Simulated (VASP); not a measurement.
# InGa2Sb2As (an interface model) in VASP: single point with PBEsol

Aim: the single point of InGa2Sb2As (an interface model) with PBEsol.

Program: VASP 6.6.1. These are calculated values, not measurements. Logs are shortened: lines on timing, memory, paths and dates and some standing lists are left out, and cuts for length are marked.

**1. The cell of the first run**

The cell holds layers of an interface, 12 atoms: a = 4.323 Å, b = 4.323 Å, c = 21.159 Å, α = 90.00°, β = 90.00°, γ = 120.00°.

**2. Single point, PBEsol**

The input, INCAR:

```
ALGO = Normal ; EDIFF = 1E-6
ENCUT = 400 ; GGA = PS
GGA_COMPAT = False ; ISIF = 2
ISMEAR = -1 ; LASPH = True
LCHARG = False ; LREAL = False
LWAVE = False ; NBANDS = 66
NELM = 120 ; PREC = Accurate
SIGMA = 0.05
```

The input, KPOINTS:

```
k-points
0
Gamma
  6 6 2
```

The input, POSCAR:

```
InGa2Sb2As
1.0
    3.0566970000     -3.0566970000      0.0000000000
    0.0000000000      3.0566970000     -3.0566970000
   12.2162476097     12.2162476097     12.2162476097
In Ga As Sb
2 4 2 4
Direct
    0.0000000000      0.0000000000      0.0077090000
    0.3333330000      0.6666670000      0.1723900000
    0.0000000000      0.0000000000      0.4955470000
    0.3333330000      0.6666670000      0.6621670000
    0.6666670000      0.3333330000      0.3288950000
    0.6666670000      0.3333330000      0.8289290000
    0.0000000000      0.0000000000      0.1310550000
    0.3333330000      0.6666670000      0.2973060000
    0.0000000000      0.0000000000      0.6206830000
    0.3333330000      0.6666670000      0.7874020000
    0.6666670000      0.3333330000      0.4545250000
    0.6666670000      0.3333330000      0.9534220000
```

Potentials or basis: VASP PAW PBE potentials, release 64 (In_d, Ga_d, As, Sb).

Started as:

```sh
> cat potpaw_PBE.64/In_d/POTCAR potpaw_PBE.64/Ga_d/POTCAR potpaw_PBE.64/As/POTCAR potpaw_PBE.64/Sb/POTCAR > POTCAR
> mpirun -np 1 vasp_std > vasp.out
```

OUTCAR:

```text
EDIFF = 1E-6
   ENCUT = 400
   GGA = PS
   ISIF = 2
   ISMEAR = -1
   LASPH = True
   LREAL = False
   NELM = 120
   PREC = Accurate

 ion  position               nearest neighbor table
   1  0.000  0.000  0.008-   7 2.61  12 2.75  12 2.75  12 2.75
   2  0.333  0.667  0.172-   8 2.64   7 2.64   7 2.64   7 2.64
   3  0.000  0.000  0.496-  11 2.64  11 2.64  11 2.64   9 2.65
   4  0.333  0.667  0.662-   9 2.65   9 2.65   9 2.65  10 2.65
   5  0.667  0.333  0.329-   8 2.58   8 2.58   8 2.58  11 2.66
   6  0.667  0.333  0.829-  12 2.63  10 2.65  10 2.65  10 2.65
   7  0.000  0.000  0.131-   1 2.61   2 2.64   2 2.64   2 2.64
   8  0.333  0.667  0.297-   5 2.58   5 2.58   5 2.58   2 2.64
   9  0.000  0.000  0.621-   4 2.65   4 2.65   4 2.65   3 2.65
  10  0.333  0.667  0.787-   6 2.65   6 2.65   6 2.65   4 2.65
  11  0.667  0.333  0.455-   3 2.64   3 2.64   3 2.64   5 2.66
  12  0.667  0.333  0.953-   6 2.63   1 2.75   1 2.75   1 2.75

  LATTYP: Found a hexagonal cell.
 ALAT       =     4.3228223535
 C/A-ratio  =     4.8947562050

  Lattice vectors:

 A1 = (   3.0566970000,  -3.0566970000,   0.0000000000)
 A2 = (   0.0000000000,   3.0566970000,  -3.0566970000)
 A3 = (  12.2162476097,  12.2162476097,  12.2162476097)

Analysis of symmetry for initial positions (statically):
=====================================================================
 Subroutine PRICEL returns:
 Original cell was already a primitive cell.

 Routine SETGRP: Setting up the symmetry group for a
 hexagonal supercell.

 Subroutine GETGRP returns: Found  6 space group operations
 (whereof  6 operations were pure point group operations)
 out of a pool of 24 trial point group operations.

The static configuration has the point symmetry C_3v.

Analysis of symmetry for dynamics (positions and initial velocities):
=====================================================================
 Subroutine PRICEL returns:
 Original cell was already a primitive cell.

 Routine SETGRP: Setting up the symmetry group for a
 hexagonal supercell.

 Subroutine GETGRP returns: Found  6 space group operations
 (whereof  6 operations were pure point group operations)
 out of a pool of 24 trial point group operations.

The dynamic configuration has the point symmetry C_3v.

 Subroutine INISYM returns: Found  6 space group operations
[... 112 lines left out ...]
   ISIF   =      2    stress and relaxation
   ISYM   =      2    0-nonsym 1-usesym 2-fastsym
   POTIM  = 0.5000    time-step for ionic-motion
   TEBEG  =    0.0;   TEEND  =   0.0 temperature during run
   PSTRESS=    0.0 pullay stress
   NELECT =     108.0000    total number of electrons
   NUPDOWN=      -1.0000    fix difference up-down
   EMIN   =  10.00;   EMAX   =-10.00  energy-range for DOS
   EFERMI =   0.00;   METHOD = LEGACY
   ISMEAR =    -1;   SIGMA  =   0.05  broadening in eV -4-tet -1-fermi 0-gaus
   EFERMI_NEDOS =   21; number of points for ismear=-14 and -15
   IALGO  =     38    algorithm
   IMIX   =      4    mixing-type and parameters
     AMIX     =   0.40;   BMIX     =  1.00
     AMIX_MAG =   1.60;   BMIX_MAG =  1.00
  volume/ion in A,a.u.               =      28.54       192.57
  Fermi-wavevector in a.u.,A,eV,Ry     =   1.114367  2.105848 16.895894  1.241813
  Thomas-Fermi vector in A             =   2.250961
   LORBIT       =      0    0 simple, 1 ext, 2 COOP (PROOUT), +10 PAW based schemes
   GGA     = PS    functional components
   LHFCALC =     F    Hartree Fock is set to
   AEXX    =    0.0000 exact exchange contribution
   IVDW    =     0    specifies the selected vdW correction
   LEPSILON=     F    determine dielectric tensor
   LRPA    =     F    only Hartree local field effects (RPA)
 non-spin polarized calculation
  energy-cutoff  :      400.00
  volume of cell :      342.42
 maximum number of plane-waves:      6244
   NGX = 15   NGY = 15   NGZ = 69

 number of electron     107.9999993 magnetization

 Free energy of the ion-electron system (eV)
  ---------------------------------------------------
  ext. energy  EPLUGINS =         0.00000000
  ---------------------------------------------------
  free energy    TOTEN  =       -49.23408287 eV

  energy without entropy =      -49.22898491  energy(sigma->0) =      -49.23153389

 E-fermi :   4.7883     XC(G=0):  -9.2379

 val. band max:        4.7510834045   @ k =   0.0000   0.0000   0.0000
 cond. band min:       4.8205305232   @ k =   0.0000   0.0000   0.5000
 fundamental gap:      0.0694471187
 Fermi energy:         4.7883302723

 k-point     1 :       0.0000    0.0000    0.0000
  band No.  band energies     occupation
      1     -10.4791      2.00000
      2     -10.4424      2.00000
      3     -10.4424      2.00000
      4     -10.4392      2.00000
      5     -10.4109      2.00000
      6     -10.4109      2.00000
[... 955 lines left out ...]
     65       9.2745      0.00000
     66       9.3504      0.00000

------------------------ aborting loop because EDIFF is reached ----------------------------------------

  FORCE on cell =-STRESS in cart. coord.  units (eV):
  Direction    XX          YY          ZZ          XY          YZ          ZX
  --------------------------------------------------------------------------------------
  -------------------------------------------------------------------------------------
  Total       -0.1752435     -0.1752435     -0.1752435      0.1027087      0.1027087      0.1027087
  in kB       -0.8199525     -0.8199525     -0.8199525      0.4805672      0.4805672      0.4805672
  external PRESSURE =      -0.8199525 kB  Pullay stress =       0.0000000 kB

 VOLUME and BASIS-vectors are now :
 -----------------------------------------------------------------------------
  energy-cutoff  :      400.00
  volume of cell :      342.42
      direct lattice vectors                 reciprocal lattice vectors
     3.056697000 -3.056697000  0.000000000     0.218100344 -0.109050172 -0.109050172
     0.000000000  3.056697000 -3.056697000     0.109050172  0.109050172 -0.218100344
    12.216247610 12.216247610 12.216247610     0.027286066  0.027286066  0.027286066

 POSITION                                       TOTAL-FORCE (eV/Angst)
 -----------------------------------------------------------------------------------
      0.09418      0.09418      0.09418        -0.019190     -0.019190     -0.019190
      3.12486      3.12486      0.06816        -0.001720     -0.001720     -0.001720
      6.05372      6.05372      6.05372         0.001477      0.001477      0.001477
      9.10809      9.10810      6.05140         0.003818      0.003818      0.003818
      6.05566      2.99896      2.99896        -0.001430     -0.001430     -0.001430
     12.16420      9.10750      9.10750         0.001916      0.001916      0.001916
      1.60100      1.60100      1.60100         0.008255      0.008255      0.008255
      4.65086      4.65086      1.59416        -0.002088     -0.002088     -0.002088
      7.58242      7.58242      7.58242         0.004432      0.004432      0.004432
     10.63800     10.63800      7.58130        -0.006613     -0.006613     -0.006613
      7.59039      4.53369      4.53369         0.001269      0.001269      0.001269
     13.68504     10.62834     10.62834         0.009874      0.009874      0.009874
 -----------------------------------------------------------------------------------
    total drift:                               -0.001013     -0.001218     -0.001007

  FREE ENERGIE OF THE ION-ELECTRON SYSTEM (eV)
  ---------------------------------------------------
  free  energy   TOTEN  =       -49.2340828658 eV

  energy  without entropy=      -49.2289849124  energy(sigma->0) =      -49.23153389
```

OSZICAR:

```text
N       E                     dE             d eps       ncg     rms          rms(c)
DAV:   1     0.924829946469E+03    0.92483E+03   -0.39665E+04  1864   0.169E+03
DAV:   2     0.105039980453E+03   -0.81979E+03   -0.79680E+03  2000   0.473E+02
DAV:   3    -0.383960013675E+02   -0.14344E+03   -0.13735E+03  2060   0.182E+02
DAV:   4    -0.496382781414E+02   -0.11242E+02   -0.11000E+02  2326   0.486E+01
DAV:   5    -0.501498840400E+02   -0.51161E+00   -0.50888E+00  2680   0.108E+01    0.919E+00
DAV:   6    -0.493815209826E+02    0.76836E+00   -0.14406E+00  2624   0.104E+01    0.493E+00
DAV:   7    -0.492397808419E+02    0.14174E+00   -0.79864E-01  2560   0.452E+00    0.123E+00
DAV:   8    -0.492316744991E+02    0.81063E-02   -0.10276E-01  2392   0.237E+00    0.583E-01
DAV:   9    -0.492336177492E+02   -0.19433E-02   -0.18269E-02  2728   0.679E-01    0.424E-01
DAV:  10    -0.492338050041E+02   -0.18725E-03   -0.22307E-03  2560   0.360E-01    0.194E-01
DAV:  11    -0.492340638784E+02   -0.25887E-03   -0.75130E-04  2248   0.201E-01    0.200E-02
DAV:  12    -0.492340751883E+02   -0.11310E-04   -0.10845E-04  2784   0.633E-02    0.265E-02
DAV:  13    -0.492340805719E+02   -0.53836E-05   -0.12210E-05  2456   0.153E-02    0.125E-02
DAV:  14    -0.492340826982E+02   -0.21263E-05   -0.37808E-06  1784   0.108E-02    0.300E-03
DAV:  15    -0.492340828658E+02   -0.16762E-06   -0.90747E-07  1296   0.796E-03
   1 F= -.49234083E+02 E0= -.49231534E+02  d E =-.509795E-02
```

stdout:

```text
POSCAR found type information on POSCAR InGaAsSb
 POSCAR found :  4 types and      12 ions
 scaLAPACK will be used
 -----------------------------------------------------------------------------
|                                                                             |
|                                                                             |
|     You enforced a specific xc type in the INCAR file but a different       |
|     I HOPE YOU KNOW WHAT YOU ARE DOING!                                     |
|                                                                             |
 -----------------------------------------------------------------------------

 LDA part: xc-table for (Slater+PW92), standard interpolation
 POSCAR, INCAR and KPOINTS ok, starting setup
 FFT: planning ... GRIDC
 FFT: planning ... GRID_SOFT
 FFT: planning ... GRID
 WAVECAR not read
 entering main loop
```

Wall time 7.2 min (1 thread of Oxide Virtual Turin-like, shared host); peak memory 0.4 GiB.

What came out:

```yaml
Free_energy: -49.2341 eV
Pressure: -0.1 GPa
Largest_force: 0.033 eV/Å
Band_gap_on_the_k_mesh: zero (filled and empty bands touch)
```

Forces on the atoms (eV/Å):
```
In  -0.019 -0.019 -0.019
In  -0.002 -0.002 -0.002
Ga   0.001  0.001  0.001
Ga   0.004  0.004  0.004
Ga  -0.001 -0.001 -0.001
Ga   0.002  0.002  0.002
As   0.008  0.008  0.008
As  -0.002 -0.002 -0.002
Sb   0.004  0.004  0.004
Sb  -0.007 -0.007 -0.007
Sb   0.001  0.001  0.001
Sb   0.010  0.010  0.010
```

Caveat: the PAW data sets were made with another functional, which shifts forces and pressure a little; spin-orbit coupling is left out, which moves the levels of the heavy elements.

The gap in the log of VASP goes by the Fermi energy; the results here count the filled bands.